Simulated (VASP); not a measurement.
Crystal: Pd.

```
Pd
1.0
     2.72415    0.00000    0.00000
    -1.36207    2.35918    0.00000
     0.00000    0.00000    4.41312
Pd
2
Direct
  0.33333 0.66667 0.25000
  0.66667 0.33333 0.75000
```

This isn't the form of Pd at room conditions, which is fcc.

* Program: VASP 6.6.1
* Task: relaxation of cell and atoms
* Functional: LDA
* Potentials or basis: VASP PAW LDA potentials, release 64 (Pd)
* Cutoff: 600 eV
* k mesh: 18 × 18 × 10
* Occupations: fermi-dirac, width 0.1 eV
* Spin: no spin polarisation

At the start: pressure 1.2 GPa; volume 14.18 Å³/atom.

Q: Where does the relaxation end?

A: Over 8 steps the energy falls by 4.2 meV/atom and the volume is 14.25 Å³/atom (+0.5 %); space group P6_3/mmc (No. 194, to 0.1 Å) before and after.

The path:
| step | energy change (eV) | largest force (eV/Å) | pressure (GPa) | volume (Å³) |
| --- | --- | --- | --- | --- |
| 1 | 0.0000 | 0.0000 | 1.25 | 28.36 |
| 2 | -0.0052 | 0.0000 | -2.33 | 28.81 |
| 3 | -0.0055 | 0.0000 | -1.65 | 28.72 |
| 4 | -0.0075 | 0.0000 | 0.84 | 28.40 |
| 5 | -0.0084 | 0.0000 | -0.01 | 28.51 |
| 6 | -0.0084 | 0.0000 | -0.09 | 28.51 |
| 7 | -0.0084 | 0.0000 | 0.06 | 28.50 |
| 8 | -0.0084 | 0.0000 | -0.01 | 28.51 |

Final structure:
```cif
data_structure
_symmetry_space_group_name_H-M 'P 1'
_symmetry_Int_Tables_number 1
_cell_length_a 2.7034
_cell_length_b 2.7034
_cell_length_c 4.5038
_cell_angle_alpha 90.000
_cell_angle_beta 90.000
_cell_angle_gamma 120.000
_cell_volume 28.51
loop_
_atom_site_label
_atom_site_type_symbol
_atom_site_fract_x
_atom_site_fract_y
_atom_site_fract_z
_atom_site_occupancy
Pd1 Pd 0.33333 0.66667 0.25000 1
Pd2 Pd 0.66667 0.33333 0.75000 1
```

The LDA cell relaxation behind this (2 atoms in its input) took 5.1 min of wall time on one MPI rank of Intel Xeon (Emerald Rapids). Command: `mpirun -np 1 vasp_std > vasp.out`. The host was shared, so the time is rough.
